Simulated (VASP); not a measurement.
# SiO2 in VASP: single point with PBE

Aim: the single point of SiO2 with PBE.

Program: VASP 6.6.1. These are calculated values, not measurements. Logs are shortened: lines on timing, memory, paths and dates and some standing lists are left out, and cuts for length are marked.

### 1 The cell of the first run

The cell holds a slab with vacuum, 3 atoms: a = 2.672 Å, b = 2.672 Å, c = 27.829 Å, α = 90.00°, β = 90.00°, γ = 120.00°.

### 2 Single point, PBE

The input, INCAR:

```
SYSTEM = SiO2
PREC = Accurate
ENCUT = 520
EDIFF = 1E-6
ISMEAR = 0
SIGMA = 0.01
LREAL = .False.
LASPH = .True.
NELM = 120
ALGO = Normal
ISIF = 2
LWAVE = .False.
LCHARG = .False.
LDIPOL = .True.
IDIPOL = 3
DIPOL = 0.5 0.5 0.323
GGA = PE
NBANDS = 15
GGA_COMPAT = .False.
NELMDL = -8
```

The input, KPOINTS:

```
regular mesh
0
Gamma
  12 12 1
  0 0 0
```

The input, POSCAR:

```
SiO2
1.0
    2.6723934996      0.0000000000      0.0000000000
   -1.3361967498      2.3143606596      0.0000000000
    0.0000000000      0.0000000000     27.8288401864
Si O
1 2
Direct
    0.0000000000      0.0000000000      0.3234055009
    0.3333333333      0.6666666667      0.3558442300
    0.6666666667      0.3333333333      0.2909667718
```

Potentials or basis: VASP PAW PBE potentials, release 64 (Si, O).

Command:

```console
cat potpaw_PBE.64/Si/POTCAR potpaw_PBE.64/O/POTCAR > POTCAR
mpirun -np 1 vasp_std > vasp.out
```

OUTCAR:

```text
SYSTEM = SiO2
   PREC = Accurate
   ENCUT = 520
   EDIFF = 1E-6
   ISMEAR = 0
   LREAL = .False.
   LASPH = .True.
   NELM = 120
   ISIF = 2
   GGA = PE
   NELMDL = -8

 ion  position               nearest neighbor table
   1  0.000  0.000  0.323-   2 1.79   3 1.79   3 1.79   2 1.79   3 1.79   2 1.79
   2  0.333  0.667  0.356-   1 1.79   1 1.79   1 1.79
   3  0.667  0.333  0.291-   1 1.79   1 1.79   1 1.79

  LATTYP: Found a hexagonal cell.
 ALAT       =     2.6723934996
 C/A-ratio  =    10.4134515335

  Lattice vectors:

 A1 = (   2.6723934996,   0.0000000000,   0.0000000000)
 A2 = (  -1.3361967498,   2.3143606596,   0.0000000000)
 A3 = (   0.0000000000,   0.0000000000,  27.8288401864)

Analysis of symmetry for initial positions (statically):
=====================================================================
 Subroutine PRICEL returns:
 Original cell was already a primitive cell.

 Routine SETGRP: Setting up the symmetry group for a
 hexagonal supercell.

 Subroutine GETGRP returns: Found 12 space group operations
 (whereof  6 operations were pure point group operations)
 out of a pool of 24 trial point group operations.

The static configuration has the point symmetry C_3v.
 The point group associated with its full space group is D_3d.

Analysis of symmetry for dynamics (positions and initial velocities):
=====================================================================
 Subroutine PRICEL returns:
 Original cell was already a primitive cell.

 Routine SETGRP: Setting up the symmetry group for a
 hexagonal supercell.

 Subroutine GETGRP returns: Found 12 space group operations
 (whereof  6 operations were pure point group operations)
 out of a pool of 24 trial point group operations.

The dynamic configuration has the point symmetry C_3v.
 The point group associated with its full space group is D_3d.

 Subroutine INISYM returns: Found 12 space group operations
 (whereof  6 operations are pure point group operations),
 and found     1 'primitive' translations

----------------------------------------------------------------------------------------

                                     Primitive cell

  volume of cell :     172.1181

  direct lattice vectors                    reciprocal lattice vectors
     2.672393500  0.000000000  0.000000000     0.374196390  0.216042386  0.000000000
    -1.336196750  2.314360660  0.000000000     0.000000000  0.432084773  0.000000000
     0.000000000  0.000000000 27.828840186     0.000000000  0.000000000  0.035933945

  length of vectors
     2.672393500  2.672393500 27.828840186     0.432084773  0.432084773  0.035933945

  position of ions in fractional coordinates (direct lattice)
     0.000000000  0.000000000  0.323405501
     0.333333333  0.666666667  0.355844230
     0.666666667  0.333333333  0.290966772

  ion indices of the primitive-cell ions
   primitive index   ion index
                 1           1
                 2           2
                 3           3

----------------------------------------------------------------------------------------

 KPOINTS: regular mesh

Automatic generation of k-mesh.
 Grid dimensions read from file:
 generate k-points for:   12   12    1

 Generating k-lattice:

  Cartesian coordinates                     Fractional coordinates (reciprocal lattice)
     0.031183032  0.018003532  0.000000000     0.083333333 -0.000000000  0.000000000
     0.000000000  0.036007064  0.000000000     0.000000000  0.083333333  0.000000000
     0.000000000  0.000000000  0.035933945     0.000000000  0.000000000  1.000000000

  Length of vectors
     0.036007064  0.036007064  0.035933945

  Shift w.r.t. Gamma in fractional coordinates (k-lattice)
     0.000000000  0.000000000  0.000000000

 Subroutine IBZKPT returns following result:
 ===========================================

 Found     19 irreducible k-points:

 Following reciprocal coordinates:
            Coordinates               Weight
  0.000000  0.000000  0.000000      1.000000
  0.083333  0.000000  0.000000      6.000000
  0.166667  0.000000  0.000000      6.000000
  0.250000  0.000000  0.000000      6.000000
  0.333333 -0.000000  0.000000      6.000000
  0.416667  0.000000  0.000000      6.000000
[... 11 lines left out ...]
  0.333333  0.250000  0.000000     12.000000
  0.333333  0.333333  0.000000      2.000000
   k-points           NKPTS =     19   k-points in BZ     NKDIM =     19   number of bands    NBANDS=     15
   number of dos      NEDOS =    301   number of ions     NIONS =      3
   total plane-waves  NPLWV =  84000
   dimension x,y,z NGX =    20 NGY =   20 NGZ =  210
   dimension x,y,z NGXF=    40 NGYF=   40 NGZF=  420
   ions per type =               1   2
   NGX,Y,Z   is equivalent  to a cutoff of  12.44, 12.44, 12.55 a.u.
   NGXF,Y,Z  is equivalent  to a cutoff of  24.88, 24.88, 25.09 a.u.
 SYSTEM =  SiO2
   PREC   = accura    normal or accurate (medium, high low for compatibility)
   ISTART =      0    job   : 0-new  1-cont  2-samecut
   ICHARG =      2    charge: 1-file 2-atom 10-const
   ISPIN  =      1    spin polarized calculation?
   LNONCOLLINEAR =      F non collinear calculations
   LSORBIT =      F    spin-orbit coupling
   LASPH  =      T    aspherical Exc in radial PAW
   ENCUT  =  520.0 eV  38.22 Ry    6.18 a.u.   4.97  4.97 51.74*2*pi/ulx,y,z
   NELM   =    120;   NELMIN=  2; NELMDL= -8     # of ELM steps
   EDIFF  = 0.1E-05   stopping-criterion for ELM
   LREAL  =      F    real-space projection
   EDIFFG = 0.1E-04   stopping-criterion for IOM
   NSW    =      0    number of steps for IOM
   IBRION =     -1    ionic relax: 0-MD 1-quasi-New 2-CG
   NFREE  =      0    steps in history (QN), initial steepest desc. (CG)
   ISIF   =      2    stress and relaxation
   ISYM   =      2    0-nonsym 1-usesym 2-fastsym
   POTIM  = 0.5000    time-step for ionic-motion
   TEBEG  =    0.0;   TEEND  =   0.0 temperature during run
   PSTRESS=    0.0 pullay stress
   NELECT =      16.0000    total number of electrons
   NUPDOWN=      -1.0000    fix difference up-down
   EMIN   =  10.00;   EMAX   =-10.00  energy-range for DOS
   EFERMI =   0.00;   METHOD = LEGACY
   ISMEAR =     0;   SIGMA  =   0.01  broadening in eV -4-tet -1-fermi 0-gaus
   EFERMI_NEDOS =   21; number of points for ismear=-14 and -15
   IALGO  =     38    algorithm
   IMIX   =      4    mixing-type and parameters
     AMIX     =   0.40;   BMIX     =  1.00
     AMIX_MAG =   1.60;   BMIX_MAG =  1.00
  volume/ion in A,a.u.               =      57.37       387.17
  Fermi-wavevector in a.u.,A,eV,Ry     =   0.741605  1.401430  7.482904  0.549978
  Thomas-Fermi vector in A             =   1.836286
   LORBIT       =      0    0 simple, 1 ext, 2 COOP (PROOUT), +10 PAW based schemes
   GGA     = PE    functional components
   LHFCALC =     F    Hartree Fock is set to
   AEXX    =    0.0000 exact exchange contribution
   IVDW    =     0    specifies the selected vdW correction
   LEPSILON=     F    determine dielectric tensor
   LRPA    =     F    only Hartree local field effects (RPA)
 non-spin polarized calculation
 Gauss-broadening in eV      SIGMA  =   0.01
  energy-cutoff  :      520.00
  volume of cell :      172.12
 maximum number of plane-waves:      4703
 NGX is ok and might be reduce to    20
   NGX =  9   NGY =  9   NGZ =103

 dipolmoment           0.000000      0.000000     -0.000001 electrons x Angstroem

 number of electron      16.0000000 magnetization

 dipolmoment           0.000000      0.000000      0.000003 electrons x Angstroem

 Free energy of the ion-electron system (eV)
  ---------------------------------------------------
  ext. energy  EPLUGINS =         0.00000000
  ---------------------------------------------------
  free energy    TOTEN  =       -22.73847602 eV

  energy without entropy =      -22.73847602  energy(sigma->0) =      -22.73847602

 E-fermi :  -6.7144     XC(G=0):  -2.0993

 val. band max:       -6.8360489697   @ k =   0.1667   0.1667   0.0000
 cond. band min:       0.1006623043   @ k =   0.0000   0.0000   0.0000
 fundamental gap:      6.9367112740
 Fermi energy:        -6.7143710285

 k-point     1 :       0.0000    0.0000    0.0000
  band No.  band energies     occupation
      1     -28.1607      2.00000
      2     -24.2161      2.00000
      3     -11.3567      2.00000
      4      -8.8840      2.00000
      5      -8.8840      2.00000
      6      -7.7412      2.00000
      7      -7.7412      2.00000
      8      -7.4657      2.00000
      9       0.1007      0.00000
     10       1.7146      0.00000
     11       2.0193      0.00000
     12       2.0259      0.00000
     13       2.2988      0.00000
     14       2.5609      0.00000
     15       3.1769      0.00000

 k-point     2 :       0.0833    0.0000    0.0000
  band No.  band energies     occupation
      1     -28.0365      2.00000
      2     -24.1665      2.00000
      3     -11.3018      2.00000
      4      -9.5947      2.00000
      5      -9.0649      2.00000
      6      -8.1366      2.00000
      7      -7.7254      2.00000
      8      -7.1899      2.00000
      9       0.5241      0.00000
     10       1.9150      0.00000
     11       2.2233      0.00000
     12       2.3578      0.00000
     13       2.4927      0.00000
     14       2.7625      0.00000
     15       3.3593      0.00000

 k-point     3 :       0.1667    0.0000    0.0000
  band No.  band energies     occupation
      1     -27.6731      2.00000
      2     -24.0370      2.00000
      3     -11.2757      2.00000
      4     -10.9155      2.00000
      5      -9.4766      2.00000
      6      -8.9755      2.00000
      7      -7.7520      2.00000
      8      -6.9257      2.00000
      9       1.4570      0.00000
     10       2.4176      0.00000
     11       2.7594      0.00000
     12       2.9981      0.00000
     13       3.1621      0.00000
     14       3.4055      0.00000
     15       3.8923      0.00000

 k-point     4 :       0.2500    0.0000    0.0000
  band No.  band energies     occupation
      1     -27.1011      2.00000
      2     -23.8899      2.00000
      3     -12.5216      2.00000
      4     -11.4027      2.00000
      5      -9.9352      2.00000
      6      -9.4812      2.00000
      7      -7.8634      2.00000
      8      -6.8957      2.00000
      9       2.2687      0.00000
     10       2.8843      0.00000
     11       3.4039      0.00000
     12       3.8841      0.00000
     13       4.1066      0.00000
     14       4.3448      0.00000
     15       4.8422      0.00000
[... 217 lines left out ...]
 k-point    17 :       0.2500    0.2500    0.0000
  band No.  band energies     occupation
      1     -25.4480      2.00000
      2     -23.9053      2.00000
      3     -14.1289      2.00000
      4     -13.0651      2.00000
      5     -11.5550      2.00000
      6      -9.9105      2.00000
      7      -8.1624      2.00000
      8      -7.0336      2.00000
      9       3.7216      0.00000
     10       5.6564      0.00000
     11       6.0647      0.00000
     12       7.1789      0.00000
     13       7.2579      0.00000
     14       7.4174      0.00000
     15       7.4878      0.00000

 k-point    18 :       0.3333    0.2500    0.0000
  band No.  band energies     occupation
      1     -24.8767      2.00000
      2     -24.1366      2.00000
      3     -14.6022      2.00000
      4     -12.7616      2.00000
      5     -12.1711      2.00000
      6     -10.3889      2.00000
      7      -7.7714      2.00000
      8      -7.2417      2.00000
      9       3.8924      0.00000
     10       6.3277      0.00000
     11       7.1137      0.00000
     12       7.4157      0.00000
     13       8.0801      0.00000
     14       8.2465      0.00000
     15       8.9490      0.00000

 k-point    19 :       0.3333    0.3333    0.0000
  band No.  band energies     occupation
      1     -24.4398      2.00000
      2     -24.4398      2.00000
      3     -14.6728      2.00000
      4     -12.4979      2.00000
      5     -12.4979      2.00000
      6     -10.8448      2.00000
      7      -7.4521      2.00000
      8      -7.4521      2.00000
      9       4.2194      0.00000
     10       7.3404      0.00000
     11       7.4427      0.00000
     12       7.5686      0.00000
     13       7.5686      0.00000
     14       8.8742      0.00000
     15       8.8742      0.00000

------------------------ aborting loop because EDIFF is reached ----------------------------------------

 vacuum level on the upper side and lower side of the slab       (xc-potential included)        -0.009        -0.009

  FORCE on cell =-STRESS in cart. coord.  units (eV):
  Direction    XX          YY          ZZ          XY          YZ          ZX
  --------------------------------------------------------------------------------------
  -------------------------------------------------------------------------------------
  Total        1.6441035      1.6441035      1.0011371      0.0000000      0.0000000     -0.0000000
  in kB       15.3042895     15.3042895      9.3191774      0.0000000      0.0000000     -0.0000000
  external PRESSURE =      13.3092521 kB  Pullay stress =       0.0000000 kB

 VOLUME and BASIS-vectors are now :
 -----------------------------------------------------------------------------
  energy-cutoff  :      520.00
  volume of cell :      172.12
      direct lattice vectors                 reciprocal lattice vectors
     2.672393500  0.000000000  0.000000000     0.374196390  0.216042386  0.000000000
    -1.336196750  2.314360660  0.000000000     0.000000000  0.432084773  0.000000000
     0.000000000  0.000000000 27.828840186     0.000000000  0.000000000  0.035933945

 POSITION                                       TOTAL-FORCE (eV/Angst)
 -----------------------------------------------------------------------------------
      0.00000      0.00000      9.00000         0.000000      0.000000      0.000000
     -0.00000      1.54291      9.90273         0.000000     -0.000000      0.583858
      1.33620      0.77145      8.09727        -0.000000     -0.000000     -0.583858
 -----------------------------------------------------------------------------------
    total drift:                               -0.000000     -0.000000      0.000163

  FREE ENERGIE OF THE ION-ELECTRON SYSTEM (eV)
  ---------------------------------------------------
  free  energy   TOTEN  =       -22.7384760193 eV

  energy  without entropy=      -22.7384760193  energy(sigma->0) =      -22.73847602

 vacuum level on the upper side and lower side of the slab         2.109         2.109
```

Wall time 85 s (1 thread of Intel Xeon 8481C, shared host); peak memory 0.29 GiB.

What came out:

- Free energy: -22.7385 eV
- Largest force: 0.584 eV/Å
- Band gap on the k mesh: 6.94 eV (least direct gap 7.57 eV)

Forces in eV/Å, atoms in the order of the input:
```
Si   0.000  0.000  0.000
O    0.000  0.000  0.584
O    0.000  0.000 -0.584
```
